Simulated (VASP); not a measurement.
# CoSn (P6/mmm) in VASP: further runs

CoSn is run at these levels: PBEsol; tasks: single point.

All numbers are computed with VASP 6.6.1; they aren't measurements. Logs are shortened: lines on timing, memory, paths and dates and some standing lists are left out, and cuts for length are marked.

**1. The cell of the first run**

It takes space group P6/mmm (No. 191, hexagonal). The conventional cell has a = 5.367 Å, b = 5.367 Å, c = 3.943 Å, α = 90.00°, β = 90.00°, γ = 120.00°. Within 3.3 Å of Co (site symmetry mmm) lie 6 Sn at 2.51 to 2.68 Å and 4 Co at 2.68 Å. Sn (site symmetry -6m2) has 6 Co at 2.51 Å and 3 Sn at 3.10 Å within 3.3 Å. Within 3.5 Å of Sn (site symmetry 6/mmm) lie 6 Co at 2.68 Å.

**2. Single point, PBEsol**

Input file INCAR:

```
PREC = Accurate
ENCUT = 520
EDIFF = 1E-6
ISMEAR = 0
SIGMA = 0.15
LREAL = False
LASPH = True
NELM = 60
ALGO = Fast
ISIF = 2
LWAVE = False
LCHARG = False
GGA = PS
NBANDS = 44
```

Input file KPOINTS:

```
Automatic mesh
0
Gamma
  12 12 12
```

Input file POSCAR:

```
CoSn
1.0
    5.3668268394      0.0000000000      0.0000000000
   -2.6834134197      4.6478083806      0.0000000000
    0.0000000000      0.0000000000      3.9430785466
Co Sn
3 3
Direct
    0.0000000000      0.5000000000      0.0000000000
    0.5000000000      0.5000000000      0.0000000000
    0.5000000000      0.0000000000      0.0000000000
    0.6666666667      0.3333333333      0.5000000000
    0.3333333333      0.6666666667      0.5000000000
    0.0000000000      0.0000000000      0.0000000000
```

Potentials or basis: VASP PAW PBE potentials, release 64 (Co, Sn_d).

Started as:

```sh
$ cat potpaw_PBE.64/Co/POTCAR potpaw_PBE.64/Sn_d/POTCAR > POTCAR
$ mpirun -np 1 vasp_std > vasp.out
```

OUTCAR:

```text
PREC = Accurate
   ENCUT = 520
   EDIFF = 1E-6
   ISMEAR = 0
   LREAL = False
   LASPH = True
   NELM = 60
   ISIF = 2
   GGA = PS

 ion  position               nearest neighbor table
   1  0.000  0.500  0.000-   4 2.51   5 2.51   4 2.51   5 2.51   3 2.68   6 2.68   6 2.68   3 2.68
                             2 2.68   2 2.68
   2  0.500  0.500  0.000-   4 2.51   5 2.51   4 2.51   5 2.51   3 2.68   6 2.68   3 2.68   6 2.68
                             1 2.68   1 2.68
   3  0.500  0.000  0.000-   4 2.51   5 2.51   4 2.51   5 2.51   1 2.68   2 2.68   2 2.68   1 2.68
                             6 2.68   6 2.68
   4  0.667  0.333  0.500-   3 2.51   3 2.51   1 2.51   1 2.51   2 2.51   2 2.51   5 3.10   5 3.10
                             5 3.10   6 3.67   6 3.67   6 3.67   6 3.67   6 3.67   6 3.67
   5  0.333  0.667  0.500-   3 2.51   3 2.51   1 2.51   1 2.51   2 2.51   2 2.51   4 3.10   4 3.10
                             4 3.10   6 3.67   6 3.67   6 3.67   6 3.67   6 3.67   6 3.67
   6  0.000  0.000  0.000-   1 2.68   2 2.68   1 2.68   2 2.68   3 2.68   3 2.68   5 3.67   4 3.67
                             5 3.67   4 3.67   4 3.67   4 3.67   5 3.67   5 3.67   4 3.67   5 3.67

  LATTYP: Found a hexagonal cell.
 ALAT       =     5.3668268394
 C/A-ratio  =     0.7347132048

  Lattice vectors:

 A1 = (   5.3668268394,   0.0000000000,   0.0000000000)
 A2 = (  -2.6834134197,   4.6478083806,   0.0000000000)
 A3 = (   0.0000000000,   0.0000000000,   3.9430785466)

Analysis of symmetry for initial positions (statically):
=====================================================================
 Subroutine PRICEL returns:
 Original cell was already a primitive cell.

 Routine SETGRP: Setting up the symmetry group for a
 hexagonal supercell.

 Subroutine GETGRP returns: Found 24 space group operations
 (whereof 24 operations were pure point group operations)
 out of a pool of 24 trial point group operations.

The static configuration has the point symmetry D_6h.

Analysis of symmetry for dynamics (positions and initial velocities):
=====================================================================
 Subroutine PRICEL returns:
 Original cell was already a primitive cell.

 Routine SETGRP: Setting up the symmetry group for a
 hexagonal supercell.

 Subroutine GETGRP returns: Found 24 space group operations
 (whereof 24 operations were pure point group operations)
 out of a pool of 24 trial point group operations.

The dynamic configuration has the point symmetry D_6h.

 Subroutine INISYM returns: Found 24 space group operations
 (whereof 24 operations are pure point group operations),
 and found     1 'primitive' translations

----------------------------------------------------------------------------------------

                                     Primitive cell

  volume of cell :      98.3561

  direct lattice vectors                    reciprocal lattice vectors
     5.366826839  0.000000000  0.000000000     0.186329843  0.107577585  0.000000000
    -2.683413420  4.647808381  0.000000000     0.000000000  0.215155170  0.000000000
     0.000000000  0.000000000  3.943078547     0.000000000  0.000000000  0.253608947

  length of vectors
     5.366826839  5.366826839  3.943078547     0.215155170  0.215155170  0.253608947

  position of ions in fractional coordinates (direct lattice)
     0.000000000  0.500000000  0.000000000
     0.500000000  0.500000000  0.000000000
     0.500000000  0.000000000  0.000000000
     0.666666667  0.333333333  0.500000000
     0.333333333  0.666666667  0.500000000
     0.000000000  0.000000000  0.000000000

  ion indices of the primitive-cell ions
   primitive index   ion index
                 1           1
                 2           2
                 3           3
                 4           4
                 5           5
                 6           6

----------------------------------------------------------------------------------------

 KPOINTS: Automatic mesh

Automatic generation of k-mesh.
 Grid dimensions read from file:
 generate k-points for:   12   12   12

 Generating k-lattice:

  Cartesian coordinates                     Fractional coordinates (reciprocal lattice)
     0.015527487  0.008964799  0.000000000     0.083333333  0.000000000  0.000000000
     0.000000000  0.017929597  0.000000000     0.000000000  0.083333333  0.000000000
     0.000000000  0.000000000  0.021134079     0.000000000  0.000000000  0.083333333

  Length of vectors
     0.017929597  0.017929597  0.021134079

  Shift w.r.t. Gamma in fractional coordinates (k-lattice)
     0.000000000  0.000000000  0.000000000

 Subroutine IBZKPT returns following result:
 ===========================================

 Found    133 irreducible k-points:

 Following reciprocal coordinates:
            Coordinates               Weight
  0.000000  0.000000  0.000000      1.000000
  0.083333  0.000000  0.000000      6.000000
  0.166667  0.000000  0.000000      6.000000
  0.250000  0.000000  0.000000      6.000000
  0.333333 -0.000000  0.000000      6.000000
  0.416667  0.000000  0.000000      6.000000
[... 16 lines left out ...]
  0.250000  0.000000  0.083333     12.000000
  0.333333 -0.000000  0.083333     12.000000
 [... further k-points ...]
   k-points           NKPTS =    133   k-points in BZ     NKDIM =    133   number of bands    NBANDS=     44
   number of dos      NEDOS =    301   number of ions     NIONS =      6
   total plane-waves  NPLWV =  48000
   dimension x,y,z NGX =    40 NGY =   40 NGZ =   30
   dimension x,y,z NGXF=    80 NGYF=   80 NGZF=   60
   ions per type =               3   3
   NGX,Y,Z   is equivalent  to a cutoff of  12.39, 12.39, 12.65 a.u.
   NGXF,Y,Z  is equivalent  to a cutoff of  24.78, 24.78, 25.30 a.u.
 SYSTEM =  unknown system
   PREC   = accura    normal or accurate (medium, high low for compatibility)
   ISTART =      0    job   : 0-new  1-cont  2-samecut
   ICHARG =      2    charge: 1-file 2-atom 10-const
   ISPIN  =      1    spin polarized calculation?
   LNONCOLLINEAR =      F non collinear calculations
   LSORBIT =      F    spin-orbit coupling
   LASPH  =      T    aspherical Exc in radial PAW
   ENCUT  =  520.0 eV  38.22 Ry    6.18 a.u.   9.98  9.98  7.33*2*pi/ulx,y,z
   NELM   =     60;   NELMIN=  2; NELMDL= -5     # of ELM steps
   EDIFF  = 0.1E-05   stopping-criterion for ELM
   LREAL  =      F    real-space projection
   EDIFFG = 0.1E-04   stopping-criterion for IOM
   NSW    =      0    number of steps for IOM
   IBRION =     -1    ionic relax: 0-MD 1-quasi-New 2-CG
   NFREE  =      0    steps in history (QN), initial steepest desc. (CG)
   ISIF   =      2    stress and relaxation
   ISYM   =      2    0-nonsym 1-usesym 2-fastsym
   POTIM  = 0.5000    time-step for ionic-motion
   TEBEG  =    0.0;   TEEND  =   0.0 temperature during run
   PSTRESS=    0.0 pullay stress
   NELECT =      69.0000    total number of electrons
   NUPDOWN=      -1.0000    fix difference up-down
   EMIN   =  10.00;   EMAX   =-10.00  energy-range for DOS
   EFERMI =   0.00;   METHOD = LEGACY
   ISMEAR =     0;   SIGMA  =   0.15  broadening in eV -4-tet -1-fermi 0-gaus
   EFERMI_NEDOS =   21; number of points for ismear=-14 and -15
   IALGO  =     68    algorithm
   IMIX   =      4    mixing-type and parameters
     AMIX     =   0.40;   BMIX     =  1.00
     AMIX_MAG =   1.60;   BMIX_MAG =  1.00
  volume/ion in A,a.u.               =      16.39       110.62
  Fermi-wavevector in a.u.,A,eV,Ry     =   1.454646  2.748883 28.789878  2.115996
  Thomas-Fermi vector in A             =   2.571773
   LORBIT       =      0    0 simple, 1 ext, 2 COOP (PROOUT), +10 PAW based schemes
   GGA     = PS    functional components
   LHFCALC =     F    Hartree Fock is set to
   AEXX    =    0.0000 exact exchange contribution
   IVDW    =     0    specifies the selected vdW correction
   LEPSILON=     F    determine dielectric tensor
   LRPA    =     F    only Hartree local field effects (RPA)
 non-spin polarized calculation
 RMM-DIIS sequential band-by-band and
 Gauss-broadening in eV      SIGMA  =   0.15
  energy-cutoff  :      520.00
  volume of cell :       98.36
 maximum number of plane-waves:      2676
 NGX is ok and might be reduce to    40
   NGX = 19   NGY = 19   NGZ = 15

 number of electron      68.9999992 magnetization

 Free energy of the ion-electron system (eV)
  ---------------------------------------------------
  ext. energy  EPLUGINS =         0.00000000
  ---------------------------------------------------
  free energy    TOTEN  =       -36.67919958 eV

  energy without entropy =      -36.64927024  energy(sigma->0) =      -36.66423491

 E-fermi :  10.2283     XC(G=0): -12.1010

 val. band max:       10.2254581881   @ k =   0.2500   0.2500   0.3333
 cond. band min:      10.2340604802   @ k =   0.1667   0.0833   0.4167
 fundamental gap:      0.0086022922
 Fermi energy:        10.2283315113

 k-point     1 :       0.0000    0.0000    0.0000
  band No.  band energies     occupation
      1     -11.2698      2.00000
      2     -11.1595      2.00000
      3     -11.1595      2.00000
      4     -11.0187      2.00000
      5     -11.0187      2.00000
      6     -10.9940      2.00000
[... 36 lines left out ...]
     43      17.0597      0.00000
     44      17.5080      0.00000

 k-point     2 :       0.0833    0.0000    0.0000
  band No.  band energies     occupation
      1     -11.2694      2.00000
      2     -11.1597      2.00000
      3     -11.1593      2.00000
      4     -11.0185      2.00000
      5     -11.0177      2.00000
      6     -10.9994      2.00000
[... 36 lines left out ...]
     43      16.7151      0.00000
     44      16.9515      0.00000

 k-point     3 :       0.1667    0.0000    0.0000
  band No.  band energies     occupation
      1     -11.2682      2.00000
      2     -11.1603      2.00000
      3     -11.1586      2.00000
      4     -11.0197      2.00000
      5     -11.0162      2.00000
      6     -11.0102      2.00000
[... 36 lines left out ...]
     43      15.9038      0.00000
     44      16.7488      0.00000

 k-point     4 :       0.2500    0.0000    0.0000
  band No.  band energies     occupation
      1     -11.2667      2.00000
      2     -11.1612      2.00000
      3     -11.1575      2.00000
      4     -11.0299      2.00000
      5     -11.0264      2.00000
      6     -11.0129      2.00000
[... 882 lines left out ...]
     43      15.4953      0.00000
     44      17.1276      0.00000

 k-point    23 :       0.2500    0.0000    0.0833
  band No.  band energies     occupation
      1     -11.2646      2.00000
      2     -11.1621      2.00000
      3     -11.1586      2.00000
      4     -11.0289      2.00000
      5     -11.0259      2.00000
      6     -11.0143      2.00000
[... 36 lines left out ...]
     43      15.1779      0.00000
     44      17.3345      0.00000

 k-point    24 :       0.3333   -0.0000    0.0833
  band No.  band energies     occupation
      1     -11.2631      2.00000
      2     -11.1630      2.00000
      3     -11.1571      2.00000
      4     -11.0404      2.00000
      5     -11.0385      2.00000
      6     -11.0127      2.00000
[... 36 lines left out ...]
     43      15.1850      0.00000
     44      16.8766      0.00000

 [... further k-points ...]
[... 5 lines left out ...]
  --------------------------------------------------------------------------------------
  -------------------------------------------------------------------------------------
  Total       -2.8990756     -2.8990756      7.6439680      0.0000000     -0.0000000      0.0000000
  in kB      -47.2246670    -47.2246670    124.5168758      0.0000000     -0.0000000      0.0000000
  external PRESSURE =      10.0225140 kB  Pullay stress =       0.0000000 kB

 VOLUME and BASIS-vectors are now :
 -----------------------------------------------------------------------------
  energy-cutoff  :      520.00
  volume of cell :       98.36
      direct lattice vectors                 reciprocal lattice vectors
     5.366826839  0.000000000  0.000000000     0.186329843  0.107577585  0.000000000
    -2.683413420  4.647808381  0.000000000     0.000000000  0.215155170  0.000000000
     0.000000000  0.000000000  3.943078547     0.000000000  0.000000000  0.253608947

 POSITION                                       TOTAL-FORCE (eV/Angst)
 -----------------------------------------------------------------------------------
     -1.34171      2.32390      0.00000        -0.000000     -0.000000      0.000000
      1.34171      2.32390      0.00000        -0.000000     -0.000000      0.000000
      2.68341      0.00000      0.00000         0.000000     -0.000000      0.000000
      2.68341      1.54927      1.97154         0.000000      0.000000      0.000000
     -0.00000      3.09854      1.97154        -0.000000      0.000000      0.000000
      0.00000      0.00000      0.00000         0.000000     -0.000000      0.000000
 -----------------------------------------------------------------------------------
    total drift:                               -0.000000      0.000000     -0.000000

  FREE ENERGIE OF THE ION-ELECTRON SYSTEM (eV)
  ---------------------------------------------------
  free  energy   TOTEN  =       -36.6791995775 eV

  energy  without entropy=      -36.6492702420  energy(sigma->0) =      -36.66423491
```

Wall time 5.8 min (1 thread of Intel Xeon 6975P-C (Granite Rapids), shared host); peak memory 0.54 GiB.

What came out:

| Quantity | Value |
| --- | --- |
| Free energy | -36.6792 eV |
| Pressure | 1.0 GPa |
| Band gap on the k mesh | zero (an odd number of electrons rules out a gap without spin polarisation) |

Stress tensor (GPa, compression positive):
```
-4.72  0.00  0.00
 0.00 -4.72  0.00
 0.00  0.00 12.45
```

Caveat: the stress differs along the axes, from -5 to 12 GPa; the PAW data sets were made with another functional, which shifts forces and pressure a little; spin-orbit coupling is left out, which moves the levels of the heavy elements; the run has no spin polarisation. Spin polarisation is off, so any magnetic state and its effect on volume and gap are missing.

(Part 1 of 2 ends here.)
